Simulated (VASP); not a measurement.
Set up this calculation in VASP 6.6.1, as the native input.

```
Task                   : single point
Functional             : PBEsol
Potentials or basis    : VASP PAW PBE potentials, release 64 (Ni)
Cutoff                 : 520 eV
k mesh                 : 7 × 14 × 14
Occupations            : fermi-dirac, width 0.1 eV
Spin                   : no spin polarisation
Dipole correction      : no
Further INCAR settings : ALGO = Normal; EDIFF = 1e-06; NBANDS = 17
```

The structure of Ni lies in POSCAR:

```
Ni
1.0
    0.0000000000      3.5359000000      3.5359000000
    1.7679500000      0.0000000000      1.7679500000
    1.7679500000      1.7679500000      0.0000000000
Ni
2
Direct
    0.0000000000      0.0000000000      0.0000000000
    0.5000000000      0.0000000000      0.0000000000
```

These files were run (other wordings do the same):

INCAR

```
SYSTEM = Ni
  PREC = Accurate
  ENCUT = 520
  EDIFF = 1E-6
  ISMEAR = -1
  SIGMA = 0.1
  LREAL = .FALSE.
  LASPH = .TRUE.
  NELM = 100
  ALGO = Normal
  ISIF = 2
  LWAVE = .FALSE.
  LCHARG = .FALSE.
  GGA = PS
  NBANDS = 17
```

KPOINTS

```
regular mesh
0
G
  7 14 14
  0 0 0
```

Potentials or basis: VASP PAW PBE potentials, release 64 (Ni).

The run is started by

```console
$ cat potpaw_PBE.64/Ni/POTCAR > POTCAR
$ mpirun -np 1 vasp_std > vasp.out
```

Results of the run:

```
Pressure               : -12.7 GPa
Band gap on the k mesh : zero (band 10 reaches 8.94 eV, above the bottom of band 11 at 8.17 eV)
```

Caveat: the PAW data sets were made with another functional, which shifts forces and pressure a little; the run has no spin polarisation.

It took 52 s on 1 thread of Intel(R) Xeon(R) Platinum 8259CL CPU @ 2.50GHz (Skylake/Cascade Lake) (shared host), peak memory 0.17 GiB.
